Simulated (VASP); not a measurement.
Write the native input for VASP 6.6.1 that does the following.

| Item | Value |
| --- | --- |
| Task | single point |
| Functional | PBE |
| Potentials or basis | VASP PAW PBE potentials, release 64 (Ca_sv) |
| Cutoff | 520 eV |
| k mesh | 14 × 14 × 14 |
| Occupations | gaussian, width 0.05 eV |
| Spin | non-collinear spin, zero start, spin-orbit coupling |
| Starting moments | [[0.0, 0.0, 0.0]] μB |
| Dipole correction | no |
| k mesh for the DOS | 21 × 21 × 21 |
| Occupations for the DOS | tetrahedron |
| Further INCAR settings | ALGO = Normal; EDIFF = 1e-06; NBANDS = 21 |

The system is Ca.

```
Ca
1.0
    -2.19229    2.19229    2.19229
     2.19229   -2.19229    2.19229
     2.19229    2.19229   -2.19229
Ca
1
Direct
  0.00000 0.00000 0.00000
```

This isn't the form of Ca at room conditions, which is fcc.

One way to write it, as run:

POSCAR

```
Ca
1.0
   -2.1922861271      2.1922861271      2.1922861271
    2.1922861271     -2.1922861271      2.1922861271
    2.1922861271      2.1922861271     -2.1922861271
Ca
1
Direct
    0.0000000000      0.0000000000      0.0000000000
```

INCAR.step1

```
PREC     = Accurate       # precision mode
ENCUT    = 520            # plane-wave cutoff, eV
EDIFF    = 1E-6           # SCF threshold, eV
ISMEAR   = 0              # smearing method
SIGMA    = 0.05           # smearing width, eV
LREAL    = False          # projectors in reciprocal space
LASPH    = True           # aspherical terms in the spheres
NELM     = 150            # most SCF steps
ALGO     = Normal         # electronic algorithm
ISIF     = 2              # what is computed and relaxed
LWAVE    = False          # write WAVECAR
LCHARG   = True           # write CHGCAR
LNONCOLLINEAR= True           # non-collinear magnetism
MAGMOM   = 0 0 0          # initial moments
LSORBIT  = True           # spin-orbit coupling
GGA_COMPAT= False        
LORBMOM  = True         
GGA      = PE             # functional
NBANDS   = 21             # bands
```

KPOINTS.step1

```
regular mesh
0
Gamma
  14 14 14
```

INCAR.step2

```
PREC     = Accurate       # precision mode
ENCUT    = 520            # plane-wave cutoff, eV
EDIFF    = 1E-6           # SCF threshold, eV
ISMEAR   = -5             # smearing method
SIGMA    = 0.05           # smearing width, eV
LREAL    = False          # projectors in reciprocal space
LASPH    = True           # aspherical terms in the spheres
NELM     = 150            # most SCF steps
ALGO     = Normal         # electronic algorithm
ISIF     = 2              # what is computed and relaxed
LWAVE    = False          # write WAVECAR
LCHARG   = False          # write CHGCAR
LNONCOLLINEAR= True           # non-collinear magnetism
MAGMOM   = 0 0 0          # initial moments
LORBIT   = 11             # projections on sites
LSORBIT  = True           # spin-orbit coupling
GGA_COMPAT= False        
LORBMOM  = True         
GGA      = PE             # functional
NBANDS   = 21             # bands
NEDOS    = 2001           # points of the DOS
ICHARG   = 11             # starting density
```

KPOINTS.step2

```
regular mesh
0
Gamma
  21 21 21
```

Potentials or basis: VASP PAW PBE potentials, release 64 (Ca_sv).

Launch:

```sh
$ cat potpaw_PBE.64/Ca_sv/POTCAR > POTCAR
$ cp INCAR.step1 INCAR
$ cp KPOINTS.step1 KPOINTS
$ mpirun -np 1 vasp_ncl > vasp.out
$ cp INCAR.step2 INCAR
$ cp KPOINTS.step2 KPOINTS
$ mpirun -np 1 vasp_ncl > vasp.out
```

It gave:

```
Net moment                                            : 0.00 μB per cell
Valence electrons inside the program's atomic spheres : Ca 8.08
```

It took 6 min on 1 thread of Intel(R) Xeon(R) 6975P-C (Granite Rapids) (shared host), peak memory 0.48 GiB.
